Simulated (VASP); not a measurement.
A run of VASP 6.6.1:

The input INCAR:

```
SYSTEM = Zr2CO2
PREC     = Accurate       ! precision mode
ENCUT    = 520            ! plane-wave cutoff, eV
EDIFF    = 1E-6           ! SCF threshold, eV
ISMEAR   = 0              ! smearing method
SIGMA    = 0.03           ! smearing width, eV
LREAL    = .FALSE.        ! projectors in reciprocal space
LASPH    = .TRUE.         ! aspherical terms in the spheres
NELM     = 120            ! most SCF steps
ALGO     = Normal         ! electronic algorithm
ISIF     = 2              ! what is computed and relaxed
LWAVE    = .FALSE.        ! write WAVECAR
LCHARG   = .FALSE.        ! write CHGCAR
LDIPOL   = .TRUE.       
IDIPOL   = 3            
DIPOL    = 0.5 0.5 0.282
GGA      = PE             ! functional
IVDW     = 12             ! dispersion correction
NBANDS   = 28             ! bands
GGA_COMPAT= .FALSE.      
NELMDL   = -8
```

KPOINTS

```
Automatic mesh
0
G
  12 12 1
  0 0 0
```

File POSCAR:

```
Zr2CO2
1.0
    3.2912912494      0.0000000000      0.0000000000
   -1.6456456247      2.8503418332      0.0000000000
    0.0000000000      0.0000000000     33.0000000016
O Zr C
2 2 1
Direct
    0.6666666667      0.3333333333      0.2115460652
    0.3333333333      0.6666666667      0.3520902984
    0.3333333333      0.6666666667      0.2395517509
    0.6666666667      0.3333333333      0.3240846127
    0.0000000000      0.0000000000      0.2818181818
```

Potentials or basis: VASP PAW PBE potentials, release 64 (O, Zr_sv, C).

Run with:

```sh
$ cat potpaw_PBE.64/O/POTCAR potpaw_PBE.64/Zr_sv/POTCAR potpaw_PBE.64/C/POTCAR > POTCAR
$ mpirun -np 1 vasp_std > vasp.out
```

Hardware: 1 thread of Intel Xeon 8481C, on a shared host.

Q: Estimate the wall time of this run.

A: It took 4.4 min on 1 thread of Intel Xeon 8481C, on a shared host, peak memory 0.44 GiB. Counts: scf iterations 26, k points 19.
